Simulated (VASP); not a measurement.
# MoS2 (v_r1.pb) in VASP: single point with PBEsol+D4

Aim: the single point of MoS2 (v_r1.pb) with PBEsol+D4.

Program: VASP 6.6.1. These are calculated values, not measurements. Logs are shortened: lines on timing, memory, paths and dates and some standing lists are left out, and cuts for length are marked.

### 1 The cell of the first run

The cell holds a slab with vacuum, 3 atoms: a = 3.125 Å, b = 3.125 Å, c = 25.111 Å, α = 90.00°, β = 90.00°, γ = 120.00°.

### 2 Single point, PBEsol+D4

File INCAR:

```
PREC = Accurate
ENCUT = 400
EDIFF = 1E-6
ISMEAR = 0
SIGMA = 0.04
LREAL = False
LASPH = True
NELM = 120
ALGO = Normal
ISIF = 2
LWAVE = False
LCHARG = False
LDIPOL = True
IDIPOL = 3
DIPOL = 0.5 0.5 0.650
GGA = PS
IVDW = 13
NBANDS = 20
GGA_COMPAT = False
NELMDL = -8
```

File KPOINTS:

```
regular mesh
0
Gamma
  12 12 1
```

File POSCAR:

```
MoS2
1.0
    3.1251710182      0.0000000000      0.0000000000
   -1.5625855091      2.7064774930      0.0000000000
    0.0000000000      0.0000000000     25.1112758848
S Mo
2 1
Direct
    0.3333333333      0.6666666667      0.5868261303
    0.3333333333      0.6666666667      0.7126462768
    1.0000000000      0.0000000000      0.6506839517
```

Potentials or basis: VASP PAW PBE potentials, release 64 (S, Mo_sv).

Command:

```console
$ cat potpaw_PBE.64/S/POTCAR potpaw_PBE.64/Mo_sv/POTCAR > POTCAR
$ mpirun -np 1 vasp_std > vasp.out
```

OUTCAR:

```text
PREC = Accurate
   ENCUT = 400
   EDIFF = 1E-6
   ISMEAR = 0
   LREAL = False
   LASPH = True
   NELM = 120
   ISIF = 2
   GGA = PS
   IVDW = 13
   NELMDL = -8

 ion  position               nearest neighbor table
   1  0.333  0.667  0.587-   3 2.41   3 2.41   3 2.41
   2  0.333  0.667  0.713-   3 2.38   3 2.38   3 2.38
   3  0.000  0.000  0.651-   2 2.38   2 2.38   2 2.38   1 2.41   1 2.41   1 2.41

  LATTYP: Found a hexagonal cell.
 ALAT       =     3.1251710182
 C/A-ratio  =     8.0351685519

  Lattice vectors:

 A1 = (   3.1251710182,   0.0000000000,   0.0000000000)
 A2 = (  -1.5625855091,   2.7064774930,   0.0000000000)
 A3 = (   0.0000000000,   0.0000000000,  25.1112758848)

Analysis of symmetry for initial positions (statically):
=====================================================================
 Subroutine PRICEL returns:
 Original cell was already a primitive cell.

 Routine SETGRP: Setting up the symmetry group for a
 hexagonal supercell.

 Subroutine GETGRP returns: Found  6 space group operations
 (whereof  6 operations were pure point group operations)
 out of a pool of 24 trial point group operations.

The static configuration has the point symmetry C_3v.

Analysis of symmetry for dynamics (positions and initial velocities):
=====================================================================
 Subroutine PRICEL returns:
 Original cell was already a primitive cell.

 Routine SETGRP: Setting up the symmetry group for a
 hexagonal supercell.

 Subroutine GETGRP returns: Found  6 space group operations
 (whereof  6 operations were pure point group operations)
 out of a pool of 24 trial point group operations.

The dynamic configuration has the point symmetry C_3v.

 Subroutine INISYM returns: Found  6 space group operations
 (whereof  6 operations are pure point group operations),
 and found     1 'primitive' translations

----------------------------------------------------------------------------------------

                                     Primitive cell

  volume of cell :     212.3963

  direct lattice vectors                    reciprocal lattice vectors
     3.125171018  0.000000000  0.000000000     0.319982489  0.184741976  0.000000000
    -1.562585509  2.706477493  0.000000000     0.000000000  0.369483952  0.000000000
     0.000000000  0.000000000 25.111275885     0.000000000  0.000000000  0.039822748

  length of vectors
     3.125171018  3.125171018 25.111275885     0.369483952  0.369483952  0.039822748

  position of ions in fractional coordinates (direct lattice)
     0.333333333  0.666666667  0.586826130
     0.333333333  0.666666667  0.712646277
     0.000000000  0.000000000  0.650683952

  ion indices of the primitive-cell ions
   primitive index   ion index
                 1           1
                 2           2
                 3           3

----------------------------------------------------------------------------------------

 KPOINTS: regular mesh

Automatic generation of k-mesh.
 Grid dimensions read from file:
 generate k-points for:   12   12    1

 Generating k-lattice:

  Cartesian coordinates                     Fractional coordinates (reciprocal lattice)
     0.026665207  0.015395165  0.000000000     0.083333333  0.000000000  0.000000000
     0.000000000  0.030790329  0.000000000     0.000000000  0.083333333  0.000000000
     0.000000000  0.000000000  0.039822748     0.000000000  0.000000000  1.000000000

  Length of vectors
     0.030790329  0.030790329  0.039822748

  Shift w.r.t. Gamma in fractional coordinates (k-lattice)
     0.000000000  0.000000000  0.000000000

 Subroutine IBZKPT returns following result:
 ===========================================

 Found     19 irreducible k-points:

 Following reciprocal coordinates:
            Coordinates               Weight
  0.000000  0.000000  0.000000      1.000000
  0.083333  0.000000  0.000000      6.000000
  0.166667  0.000000  0.000000      6.000000
  0.250000  0.000000  0.000000      6.000000
  0.333333  0.000000  0.000000      6.000000
  0.416667 -0.000000  0.000000      6.000000
[... 11 lines left out ...]
  0.333333  0.250000  0.000000     12.000000
  0.333333  0.333333  0.000000      2.000000
   k-points           NKPTS =     19   k-points in BZ     NKDIM =     19   number of bands    NBANDS=     20
   number of dos      NEDOS =    301   number of ions     NIONS =      3
   total plane-waves  NPLWV =  67200
   dimension x,y,z NGX =    20 NGY =   20 NGZ =  168
   dimension x,y,z NGXF=    40 NGYF=   40 NGZF=  336
   ions per type =               2   1
   NGX,Y,Z   is equivalent  to a cutoff of  10.64, 10.64, 11.12 a.u.
   NGXF,Y,Z  is equivalent  to a cutoff of  21.28, 21.28, 22.24 a.u.
 SYSTEM =  unknown system
   PREC   = accura    normal or accurate (medium, high low for compatibility)
   ISTART =      0    job   : 0-new  1-cont  2-samecut
   ICHARG =      2    charge: 1-file 2-atom 10-const
   ISPIN  =      1    spin polarized calculation?
   LNONCOLLINEAR =      F non collinear calculations
   LSORBIT =      F    spin-orbit coupling
   LASPH  =      T    aspherical Exc in radial PAW
   ENCUT  =  400.0 eV  29.40 Ry    5.42 a.u.   5.10  5.10 40.95*2*pi/ulx,y,z
   NELM   =    120;   NELMIN=  2; NELMDL= -8     # of ELM steps
   EDIFF  = 0.1E-05   stopping-criterion for ELM
   LREAL  =      F    real-space projection
   EDIFFG = 0.1E-04   stopping-criterion for IOM
   NSW    =      0    number of steps for IOM
   IBRION =     -1    ionic relax: 0-MD 1-quasi-New 2-CG
   NFREE  =      0    steps in history (QN), initial steepest desc. (CG)
   ISIF   =      2    stress and relaxation
   ISYM   =      2    0-nonsym 1-usesym 2-fastsym
   POTIM  = 0.5000    time-step for ionic-motion
   TEBEG  =    0.0;   TEEND  =   0.0 temperature during run
   PSTRESS=    0.0 pullay stress
   NELECT =      26.0000    total number of electrons
   NUPDOWN=      -1.0000    fix difference up-down
   EMIN   =  10.00;   EMAX   =-10.00  energy-range for DOS
   EFERMI =   0.00;   METHOD = LEGACY
   ISMEAR =     0;   SIGMA  =   0.04  broadening in eV -4-tet -1-fermi 0-gaus
   EFERMI_NEDOS =   21; number of points for ismear=-14 and -15
   IALGO  =     38    algorithm
   IMIX   =      4    mixing-type and parameters
     AMIX     =   0.40;   BMIX     =  1.00
     AMIX_MAG =   1.60;   BMIX_MAG =  1.00
  volume/ion in A,a.u.               =      70.80       477.77
  Fermi-wavevector in a.u.,A,eV,Ry     =   0.812862  1.536087  8.989982  0.660745
  Thomas-Fermi vector in A             =   1.922482
   LORBIT       =      0    0 simple, 1 ext, 2 COOP (PROOUT), +10 PAW based schemes
   GGA     = PS    functional components
   LHFCALC =     F    Hartree Fock is set to
   AEXX    =    0.0000 exact exchange contribution
   IVDW    =    13    specifies the selected vdW correction
   LEPSILON=     F    determine dielectric tensor
   LRPA    =     F    only Hartree local field effects (RPA)
 non-spin polarized calculation
 Gauss-broadening in eV      SIGMA  =   0.04
  energy-cutoff  :      400.00
  volume of cell :      212.40
 maximum number of plane-waves:      3883
   NGX = 11   NGY = 11   NGZ = 81

 dipolmoment           0.000000      0.000000     -0.001237 electrons x Angstroem

 number of electron      26.0000002 magnetization

 dipolmoment           0.000000      0.000000      0.001631 electrons x Angstroem

 Free energy of the ion-electron system (eV)
  ---------------------------------------------------
  ext. energy  EPLUGINS =         0.00000000
  ---------------------------------------------------
  free energy    TOTEN  =       -23.40705940 eV

  energy without entropy =      -23.40705940  energy(sigma->0) =      -23.40705940

 E-fermi :  -2.3987     XC(G=0):  -3.1303

 val. band max:       -2.7004913843   @ k =   0.3333   0.3333   0.0000
 cond. band min:      -0.8414478615   @ k =   0.1667   0.1667   0.0000
 fundamental gap:      1.8590435228
 Fermi energy:        -2.3986697293

 k-point     1 :       0.0000    0.0000    0.0000
  band No.  band energies     occupation
      1     -63.4078      2.00000
      2     -37.6283      2.00000
      3     -37.3408      2.00000
      4     -37.3408      2.00000
      5     -16.9368      2.00000
      6     -15.6379      2.00000
[... 12 lines left out ...]
     19       2.9056      0.00000
     20       3.3353      0.00000

 k-point     2 :       0.0833    0.0000    0.0000
  band No.  band energies     occupation
      1     -63.4045      2.00000
      2     -37.6222      2.00000
      3     -37.3717      2.00000
      4     -37.3477      2.00000
      5     -16.8254      2.00000
      6     -15.5896      2.00000
[... 12 lines left out ...]
     19       3.0481      0.00000
     20       3.4972      0.00000

 k-point     3 :       0.1667    0.0000    0.0000
  band No.  band energies     occupation
      1     -63.3958      2.00000
      2     -37.6056      2.00000
      3     -37.4558      2.00000
      4     -37.3668      2.00000
      5     -16.5079      2.00000
      6     -15.4519      2.00000
[... 12 lines left out ...]
     19       3.4620      0.00000
     20       3.9262      0.00000

 k-point     4 :       0.2500    0.0000    0.0000
  band No.  band energies     occupation
      1     -63.3837      2.00000
      2     -37.5830      2.00000
      3     -37.5690      2.00000
      4     -37.3929      2.00000
      5     -16.0349      2.00000
      6     -15.2482      2.00000
[... 12 lines left out ...]
     19       4.1055      0.00000
     20       4.6053      0.00000

 k-point     5 :       0.3333    0.0000    0.0000
  band No.  band energies     occupation
      1     -63.3717      2.00000
      2     -37.6806      2.00000
      3     -37.5597      2.00000
      4     -37.4188      2.00000
      5     -15.4984      2.00000
      6     -15.0211      2.00000
[... 12 lines left out ...]
     19       4.7912      0.00000
     20       5.2208      0.00000

 k-point     6 :       0.4167   -0.0000    0.0000
  band No.  band energies     occupation
      1     -63.3628      2.00000
      2     -37.7609      2.00000
      3     -37.5429      2.00000
      4     -37.4376      2.00000
      5     -15.0484      2.00000
      6     -14.8316      2.00000
[... 12 lines left out ...]
     19       5.0302      0.00000
     20       5.2838      0.00000

 k-point     7 :       0.5000    0.0000    0.0000
  band No.  band energies     occupation
      1     -63.3596      2.00000
      2     -37.7900      2.00000
      3     -37.5366      2.00000
      4     -37.4445      2.00000
      5     -14.8740      2.00000
      6     -14.7482      2.00000
[... 12 lines left out ...]
     19       5.1365      0.00000
     20       5.5793      0.00000
[... 162 lines left out ...]
 k-point    15 :       0.3333    0.1667    0.0000
  band No.  band energies     occupation
      1     -63.3596      2.00000
      2     -37.7340      2.00000
      3     -37.5367      2.00000
      4     -37.5034      2.00000
      5     -14.8941      2.00000
      6     -14.7356      2.00000
[... 12 lines left out ...]
     19       5.9521      0.00000
     20       6.0425      0.00000

 k-point    16 :       0.4167    0.1667    0.0000
  band No.  band energies     occupation
      1     -63.3568      2.00000
      2     -37.7533      2.00000
      3     -37.5313      2.00000
      4     -37.5155      2.00000
      5     -14.7504      2.00000
      6     -14.6474      2.00000
[... 12 lines left out ...]
     19       6.4448      0.00000
     20       6.5668      0.00000

 k-point    17 :       0.2500    0.2500    0.0000
  band No.  band energies     occupation
      1     -63.3596      2.00000
      2     -37.7074      2.00000
      3     -37.5367      2.00000
      4     -37.5309      2.00000
      5     -14.9013      2.00000
      6     -14.7307      2.00000
[... 12 lines left out ...]
     19       5.7417      0.00000
     20       6.0428      0.00000

 k-point    18 :       0.3333    0.2500    0.0000
  band No.  band energies     occupation
      1     -63.3552      2.00000
      2     -37.7127      2.00000
      3     -37.5759      2.00000
      4     -37.5283      2.00000
      5     -14.6821      2.00000
      6     -14.5829      2.00000
[... 12 lines left out ...]
     19       5.5672      0.00000
     20       6.6562      0.00000

 k-point    19 :       0.3333    0.3333    0.0000
  band No.  band energies     occupation
      1     -63.3536      2.00000
      2     -37.6781      2.00000
      3     -37.6295      2.00000
      4     -37.5252      2.00000
      5     -14.6160      2.00000
      6     -14.5096      2.00000
[... 12 lines left out ...]
     19       4.8474      0.00000
     20       6.9501      0.00000

------------------------ aborting loop because EDIFF is reached ----------------------------------------

 vacuum level on the upper side and lower side of the slab       (xc-potential included)         0.009        -0.025

  DFT-D4 for vdW energy calculation

  Edisp (eV):   -0.51266

  FORCE on cell =-STRESS in cart. coord.  units (eV):
  Direction    XX          YY          ZZ          XY          YZ          ZX
  --------------------------------------------------------------------------------------
  -------------------------------------------------------------------------------------
  Total      -0.45710    -0.45710    -1.20664     0.00000    -0.00000     0.00000
  in kB      -3.44806    -3.44806    -9.10206     0.00000    -0.00000     0.00000
  external pressure =       -5.33 kB  Pullay stress =        0.00 kB

 VOLUME and BASIS-vectors are now :
 -----------------------------------------------------------------------------
  energy-cutoff  :      400.00
  volume of cell :      212.40
      direct lattice vectors                 reciprocal lattice vectors
     3.125171018  0.000000000  0.000000000     0.319982489  0.184741976  0.000000000
    -1.562585509  2.706477493  0.000000000     0.000000000  0.369483952  0.000000000
     0.000000000  0.000000000 25.111275885     0.000000000  0.000000000  0.039822748

 POSITION                                       TOTAL-FORCE (eV/Angst)
 -----------------------------------------------------------------------------------
     -0.00000      1.80432     14.73595         0.000000      0.000000      0.706548
     -0.00000      1.80432     17.89546        -0.000000      0.000000      0.020678
      0.00000      0.00000     16.33950         0.000000     -0.000000     -0.727225
 -----------------------------------------------------------------------------------
    total drift:                               -0.000000      0.000000     -0.000110

  FREE ENERGIE OF THE ION-ELECTRON SYSTEM (eV)
  ---------------------------------------------------
  free  energy   TOTEN  =       -23.9197172445 eV

  energy  without entropy=      -23.9197172445  energy(sigma->0) =      -23.91971724

 vacuum level on the upper side and lower side of the slab         3.198         3.163
```

It took 41 s on 1 thread of Intel Xeon 6975P-C (Granite Rapids), shared host; peak memory 0.25 GiB.

Results:

| Quantity | Value |
| --- | --- |
| Free energy | -23.9197 eV |
| Largest force | 0.727 eV/Å |
| Band gap on the k mesh | 1.86 eV, indirect (least direct gap 1.90 eV) |
| Dispersion energy per atom | -0.171 eV |

Forces on the atoms (eV/Å):
```
S    0.000  0.000  0.707
S    0.000  0.000  0.021
Mo   0.000  0.000 -0.727
```

Caveat: the PAW data sets were made with another functional, which shifts forces and pressure a little.
